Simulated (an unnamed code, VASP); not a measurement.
## C in VASP and in the unnamed code

The input INCAR:

```
SYSTEM = C
ALGO     = Normal         ! electronic algorithm
EDIFF    = 1E-6           ! SCF threshold, eV
EDIFFG   = -0.04          ! ionic threshold
ENCUT    = 600            ! plane-wave cutoff, eV
GGA      = PE             ! functional
IBRION   = 2              ! ionic algorithm
ISIF     = 3              ! what is computed and relaxed
ISMEAR   = 0              ! smearing method
LASPH    = .TRUE.         ! aspherical terms in the spheres
LCHARG   = .FALSE.        ! write CHGCAR
LREAL    = .FALSE.        ! projectors in reciprocal space
LWAVE    = .FALSE.        ! write WAVECAR
NELM     = 60             ! most SCF steps
NSW      = 90             ! ionic steps
PREC     = Accurate       ! precision mode
SIGMA    = 0.1            ! smearing width, eV
```

KPOINTS

```
k-points
0
G
  6 6 6
  0 0 0
```

Contents of POSCAR:

```
C
1.0
    3.6913580700      0.0000000000      0.0000000000
   -1.8456790300      3.1968098600      0.0000000000
    0.0000000000      0.0000000000      2.5298995300
C
6
Direct
    0.9338739600      0.1671370100      0.4845499300
    0.8328629900      0.7667369600      0.1512165900
    0.2332630400      0.0661260400      0.8178832600
    0.6045542400      0.5015869500      0.6536790200
    0.4984130500      0.1029672900      0.3203456800
    0.8970327100      0.3954457600      0.9870123500
```

Input for the unnamed code:

```yaml
crystal:
  lattice:
    - [3.69135807, 0.0, 0.0]
    - [-1.84567903, 3.19680986, 0.0]
    - [0.0, 0.0, 2.52989953]
  atoms:
    - { symbol: C, position: [0.93387396, 0.16713701, 0.48454993] }
    - { symbol: C, position: [0.83286299, 0.76673696, 0.15121659] }
    - { symbol: C, position: [0.23326304, 0.06612604, 0.81788326] }
    - { symbol: C, position: [0.60455424, 0.50158695, 0.65367902] }
    - { symbol: C, position: [0.49841305, 0.10296729, 0.32034568] }
    - { symbol: C, position: [0.89703271, 0.39544576, 0.98701235] }
basis:
  ecutwfc: 420
kpoints:
  mp_grid: { grid: [6, 6, 6] }
hamiltonian:
  xc: pbe
scf:
  occupations: { method: gaussian, width: 0.1 }
  lower_state_search: "off"
output:
  forces: true
  stress: true
  eigenvalues: true
relax:
  adjacent_minimum: "off"
  f_tol: 0.04
  max_steps: 70
  cell: { stress_tol: 0.4 }
```

Alike in both runs: task relaxation of cell and atoms; functional PBE; k mesh 6 × 6 × 6; occupations gaussian, width 0.1 eV; no spin polarisation.

|  | VASP | unnamed code |
| --- | --- | --- |
| version | VASP 6.6.1 | unnamed code |
| potentials or method | VASP PAW PBE potentials, release 64 (C), cutoff 600 eV | scalar-relativistic, plane waves, PAW |
| valence electrons in the cell | 24 | 24 |

```tsv
	VASP	unnamed code	unnamed code less VASP
relaxed volume (Å³/atom)	9.86	5.82	-4.034
relaxed length of the cell vector where the two differ most in proportion (Å)	5.161	4.049	-1.1124
```

The k mesh is coarse, so the values compare programs but aren't converged. Noted on VASP's run: the volume moved by over 15 %.

Run times:

- unnamed code: 54 s of wall time on 1 thread of an Arm Neoverse V1, started by `dft run input.yaml --threads 1 --pin off --max-ram 2560MiB --backend cpu --events-out ev --progress --plain --runs-dir out`.

Each time is that of a single run on a shared host, so it is rough. The unnamed code's time covers its whole relaxation, of 16 steps. The unnamed code was a development build.
